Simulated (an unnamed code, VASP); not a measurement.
## GeS: VASP beside the unnamed code

```xyz
8
Lattice="10.5393 0.0000 0.0000 0.0000 3.6651 0.0000 0.0000 0.0000 4.3255" Properties=species:S:1:pos:R:3 pbc="T T T"
Ge    6.5542    0.9163    1.5933
Ge    9.2548    2.7488    3.7561
Ge    1.2845    0.9163    0.5694
Ge    3.9851    2.7488    2.7321
S     8.9578    0.9163    2.1477
S     6.8512    2.7488   -0.0150
S     3.6882    0.9163    4.3404
S     1.5815    2.7488    2.1777
```

Change from the starting cell: volume scaled by 1.02, ions relaxed.

Alike in both runs: functional PBE; k mesh 5 × 12 × 10; occupations fermi-dirac, width 0.02 eV; no spin polarisation.

The unnamed code relaxed the structure, and its values are those at the end. VASP's run is a single point on that final structure, the one shown.

|  | VASP | unnamed code |
| --- | --- | --- |
| version | VASP 6.6.1 | unnamed code |
| potentials or method | VASP PAW PBE potentials, release 64 (Ge_d, S) | plane-wave PAW, scalar-relativistic |
| plane-wave cutoff (eV) | 500 | 420 |
| valence electrons in the cell | 80 | 80 |

```csv
,VASP,unnamed code,unnamed code less VASP
gap on the k mesh at the Fermi level (eV),1.14,1.15,+0.008
pressure (GPa),1.0,1.1,+0.09
rms of the force components (eV/Å),0.010,0.009,-0.0005
```

With one functional, cell and mesh, what is left measures potentials, basis and numerics. The unnamed code's warnings: stress scf threshold loose.

Cost of the runs:

|  | VASP | unnamed code |
| --- | --- | --- |
| wall time | not given | 183 s |
| run on | 1 core | 1 thread |
| processor | AMD EPYC 9755 | Intel Xeon Platinum 8259CL (Skylake/Cascade Lake) |
| launch command | `mpirun -np 1 vasp_std > vasp.out` | `dft run input.yaml --threads 1 --pin off --max-ram 3072MiB --backend cpu --events-out ev --progress --plain --runs-dir out` |

Each time is that of a single run on a host shared with other jobs, which can slow it. The unnamed code's time covers its whole relaxation, of 3 steps. The unnamed code was a development build. These times show the scale of the cost.
